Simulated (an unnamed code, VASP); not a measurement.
Two plane-wave programs on Ga3Se

File POSCAR:

```
Ga3Se
1.0
    4.4324650000      0.0000000000      0.0000000000
    0.0000000000      4.4324650000      0.0000000000
    0.0000000000      0.0000000000      4.4324650000
Se Ga
1 3
Direct
    0.0000000000      0.0000000000      0.0000000000
    0.5000000000      0.5000000000      0.0000000000
    0.5000000000      0.0000000000      0.5000000000
    0.0000000000      0.5000000000      0.5000000000
```

The input INCAR.step1:

```
SYSTEM = Ga3Se
ALGO = Normal
EDIFF = 1E-5
ENCUT = 520
GGA = PE
ISIF = 2
ISMEAR = -1
KPAR = 4
LASPH = .True.
LCHARG = .False.
LREAL = .False.
LWAVE = .True.
NBANDS = 30
NELM = 60
PREC = Accurate
SIGMA = 0.05
```

INCAR.step2

```
SYSTEM = Ga3Se
ALGO = Normal
EDIFF = 1E-7
ENCUT = 520
GGA = PE
HFSCREEN = 0.2079
ISIF = 2
ISMEAR = -1
ISTART = 1
KPAR = 4
LASPH = .True.
LCHARG = .False.
LHFCALC = .True.
LREAL = .False.
LWAVE = .False.
NBANDS = 30
NELM = 60
PREC = Accurate
PRECFOCK = Normal
SIGMA = 0.05
```

The input KPOINTS:

```
k-points
0
Gamma
  4 4 4
  0 0 0
```

input.yaml

```yaml
crystal:
  lattice:
    - [4.432465, 0.0, 0.0]
    - [0.0, 4.432465, 0.0]
    - [0.0, 0.0, 4.432465]
  atoms:
    - { symbol: Se, position: [0.0, 0.0, 0.0] }
    - { symbol: Ga, position: [0.5, 0.5, 0.0] }
    - { symbol: Ga, position: [0.5, 0.0, 0.5] }
    - { symbol: Ga, position: [0.0, 0.5, 0.5] }
hamiltonian:
  xc: hse06
  pseudopotentials: { kind: paw }
kpoints:
  mp_grid: { grid: [4, 4, 4] }
scf:
  occupations: { method: fermi_dirac, width: 0.05 }
  n_extra_bands: 10
output:
  forces: true
  stress: true
  eigenvalues: true
  dos: { projected: true, de: 0.05 }
```

Alike in both runs: functional HSE06; k mesh 4 × 4 × 4; occupations fermi-dirac, width 0.05 eV; no spin polarisation.

|  | VASP | unnamed code |
| --- | --- | --- |
| version | VASP 6.6.1 | unnamed code |
| potentials or method | VASP PAW PBE potentials, release 64 (Se, Ga_d) | unnamed-code PAW |
| plane-wave cutoff (eV) | 520 | 420 |
| valence electrons in the cell | 45 | 55 |
| task | single point | projected density of states |

The unnamed code gave:

| Quantity | Value |
| --- | --- |
| gap on the k mesh at the Fermi level (eV) | none |
| pressure (GPa) | -0.9 |

Question: What did VASP give for the same quantities?

Answer: gap on the k mesh at the Fermi level (eV): none; pressure (GPa): -0.8.

A gap of «none» marks a metal or a gap that the smearing closes. With one functional, cell and mesh, what is left measures potentials, basis and numerics. VASP's potentials hold 45 valence electrons a cell and the unnamed code's 55, so a difference there can come from the potentials and not from the codes.

Cost of the runs:

|  | VASP | unnamed code |
| --- | --- | --- |
| wall time | not given | 33 s |
| run on | 4 cores (one MPI rank each) | 2 threads |
| processor | Intel Xeon Platinum 8375C (Ice Lake) | Arm Neoverse V1 |
| launch command | `mpirun -np 4 vasp_std > vasp.out` | `dft run input.yaml --threads 2 --pin off --max-ram 5632MiB --backend cpu --events-out ev --progress --plain --runs-dir out` |

Each run was timed once on a shared host, so it is rough. A run may also have computed things that aren't shown. The unnamed code was a development build.
